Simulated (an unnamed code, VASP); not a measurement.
# ZrBF in VASP and in the unnamed code

The input INCAR:

```
PREC     = Accurate       # precision mode
ENCUT    = 600            # plane-wave cutoff, eV
EDIFF    = 1E-7           # SCF threshold, eV
ISMEAR   = 0              # smearing method
SIGMA    = 0.1            # smearing width, eV
LREAL    = F              # projectors in reciprocal space
LASPH    = T              # aspherical terms in the spheres
NELM     = 100            # most SCF steps
ALGO     = Normal         # electronic algorithm
ISIF     = 3              # what is computed and relaxed
LWAVE    = F              # write WAVECAR
LCHARG   = F              # write CHGCAR
GGA      = PE             # functional
IBRION   = 2              # ionic algorithm
NSW      = 100            # ionic steps
EDIFFG   = -0.01          # ionic threshold
```

File KPOINTS:

```
Automatic mesh
0
Gamma
  12 12 6
```

Contents of POSCAR:

```
ZrBF
1.0
    3.3992352450      0.0000000000      0.0000000000
    0.0000000000      3.3992352450      0.0000000000
    0.0000000000      0.0000000000      6.2988196713
Zr B F
2 2 2
Direct
    0.0000000000      0.5000000000      0.2646208239
    0.5000000000      0.0000000000      0.7353791761
    0.0000000000      0.5000000000      0.6326318233
    0.5000000000      0.0000000000      0.3673681767
    0.0000000000      0.0000000000      0.0000000000
    0.5000000000      0.5000000000      0.0000000000
```

Input for the unnamed code:

```yaml
crystal:
  lattice:
    - [3.399235245, 0.0, 0.0]
    - [0.0, 3.399235245, 0.0]
    - [0.0, 0.0, 6.2988196713]
  atoms:
    - { symbol: Zr, position: [0.0, 0.5, 0.2646208239] }
    - { symbol: Zr, position: [0.5, 0.0, 0.7353791761] }
    - { symbol: B, position: [0.0, 0.5, 0.6326318233] }
    - { symbol: B, position: [0.5, 0.0, 0.3673681767] }
    - { symbol: F, position: [0.0, 0.0, 0.0] }
    - { symbol: F, position: [0.5, 0.5, 0.0] }
basis:
  ecutwfc: 420
kpoints:
  mp_grid: { grid: [12, 12, 6] }
hamiltonian:
  xc: pbe
scf:
  occupations: { method: gaussian, width: 0.1 }
output:
  forces: true
  stress: true
  eigenvalues: true
  write_density: true
  write_potential: true
  elf: true
  volumetric_format: npy
relax:
  adjacent_minimum: "off"
  f_tol: 0.01
  max_steps: 80
  cell: { stress_tol: 0.05 }
```

Change from the starting cell: species swapped into the BaMnGe type (P4/nmm, No. 129).

Alike in both runs: task relaxation of cell and atoms; functional PBE; k mesh 12 × 12 × 6; occupations gaussian, width 0.1 eV; no spin polarisation.

```csv
,VASP,unnamed code
version,VASP 6.6.1,unnamed code
potentials or method,"VASP PAW PBE potentials, release 64 (Zr_sv, B, F)","scalar-relativistic, plane waves, PAW"
plane-wave cutoff (eV),600,420
valence electrons in the cell,44,44
```

VASP gave:

* gap on the k mesh at the Fermi level, each at its own relaxed structure (eV): none
* relaxed volume (Å³/atom): 12.11
* relaxed length of the cell vector where the two differ most in proportion (Å): 3.388

Question: What did the unnamed code give for the same quantities?

Answer: gap on the k mesh at the Fermi level, each at its own relaxed structure (eV): none; relaxed volume (Å³/atom): 12.12; relaxed length of the cell vector where the two differ most in proportion (Å): 3.389.

A gap of «none» marks a metal or a gap that the smearing closes.

How long it took:

|  | VASP | unnamed code |
| --- | --- | --- |
| wall time | not given | 77 s |
| run on | 1 core | 1 thread |
| processor | AMD EPYC 9R45 (Zen 5) | Arm Neoverse V2 |
| launch command | `mpirun -np 1 vasp_std > vasp.out` | `dft run input.yaml --threads 1 --pin off --max-ram 2048MiB --backend cpu --events-out ev --progress --plain --runs-dir out` |

Each run was timed once on a host shared with other jobs, which can slow it. The unnamed code's time covers its whole relaxation, of 6 steps. The unnamed code was a development build. These times show the scale of the cost.
